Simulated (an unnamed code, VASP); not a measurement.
**One calculation of TiO2, two programs**

INCAR

```
SYSTEM = TiO2
PREC     = Accurate       ! precision mode
ENCUT    = 520            ! plane-wave cutoff, eV
EDIFF    = 1E-7           ! SCF threshold, eV
ISMEAR   = -1             ! smearing method
SIGMA    = 0.02           ! smearing width, eV
LREAL    = .FALSE.        ! projectors in reciprocal space
LASPH    = .TRUE.         ! aspherical terms in the spheres
NELM     = 120            ! most SCF steps
ALGO     = Normal         ! electronic algorithm
ISIF     = 2              ! what is computed and relaxed
LWAVE    = .FALSE.        ! write WAVECAR
LCHARG   = .FALSE.        ! write CHGCAR
GGA      = PE             ! functional
IBRION   = 2              ! ionic algorithm
NSW      = 80             ! ionic steps
EDIFFG   = -0.02          ! ionic threshold
GGA_COMPAT= .FALSE.      
NELMIN   = 4            
KPAR     = 4
```

KPOINTS

```
Automatic mesh
0
G
  5 5 5
  0 0 0
```

Contents of POSCAR:

```
TiO2
1.0
    4.5890000000      0.0000000000      0.0000000000
    0.0000000000      4.8490000000      0.0000000000
   -0.7081993865      0.0000000000      4.6827502206
Ti O
4 8
Direct
    0.3090000000      0.0450000000      0.2180000000
    0.6910000000      0.5450000000      0.2820000000
    0.6910000000      0.9550000000      0.7820000000
    0.3090000000      0.4550000000      0.7180000000
    0.0560000000      0.3470000000      0.2820000000
    0.9440000000      0.8470000000      0.2180000000
    0.9440000000      0.6530000000      0.7180000000
    0.0560000000      0.1530000000      0.7820000000
    0.4250000000      0.7270000000      0.4630000000
    0.5750000000      0.2270000000      0.0370000000
    0.5750000000      0.2730000000      0.5370000000
    0.4250000000      0.7730000000      0.9630000000
```

Input for the unnamed code:

```yaml
crystal:
  lattice:
    - [4.589, 0.0, 0.0]
    - [0.0, 4.849, 0.0]
    - [-0.7081993865, 0.0, 4.6827502206]
  atoms:
    - { symbol: Ti, position: [0.309, 0.045, 0.218] }
    - { symbol: Ti, position: [0.691, 0.545, 0.282] }
    - { symbol: Ti, position: [0.691, 0.955, 0.782] }
    - { symbol: Ti, position: [0.309, 0.455, 0.718] }
    - { symbol: O, position: [0.056, 0.347, 0.282] }
    - { symbol: O, position: [0.944, 0.847, 0.218] }
    - { symbol: O, position: [0.944, 0.653, 0.718] }
    - { symbol: O, position: [0.056, 0.153, 0.782] }
    - { symbol: O, position: [0.425, 0.727, 0.463] }
    - { symbol: O, position: [0.575, 0.227, 0.037] }
    - { symbol: O, position: [0.575, 0.273, 0.537] }
    - { symbol: O, position: [0.425, 0.773, 0.963] }
kpoints:
  mp_grid: { grid: [5, 5, 5] }
scf:
  occupations: { method: fermi_dirac, width: 0.02 }
hamiltonian:
  xc: pbe
  pseudopotentials: { kind: paw }
output:
  forces: true
  stress: true
  populations: true
  efg:
    quadrupole_moments_barn: { Ti: 0.247, O: -0.02558 }
    contact_densities: true
  write_density: true
  write_potential: true
  elf: true
  volumetric_format: npy
relax:
  f_tol: 0.02
  max_steps: 60
```

Alike in both runs: task relaxation of the atoms; functional PBE; k mesh 5 × 5 × 5; occupations fermi-dirac, width 0.02 eV; no spin polarisation.

```csv
,VASP,unnamed code
version,VASP 6.6.1,unnamed code
potentials or method,"VASP PAW PBE potentials, release 64 (Ti_sv, O)","plane-wave PAW, scalar-relativistic"
plane-wave cutoff (eV),520,420
valence electrons in the cell,96,96
```

|  | VASP | unnamed code | unnamed code less VASP |
| --- | --- | --- | --- |
| gap on the k mesh at the Fermi level, each at its own relaxed structure (eV) | 2.41 | 2.43 | +0.024 |

The unnamed code's warnings: stress scf threshold loose.

Cost of the runs:

- unnamed code: 66 s of wall time on 1 thread of an Arm Neoverse V2, started by `dft run input.yaml --threads 1 --pin off --max-ram 2560MiB --backend cpu --events-out ev --progress --plain --runs-dir out`.

Each run was timed once on a shared host, so it is rough. The unnamed code's time covers its whole relaxation, of 5 steps. The unnamed code was a development build. These times show the scale of the cost.
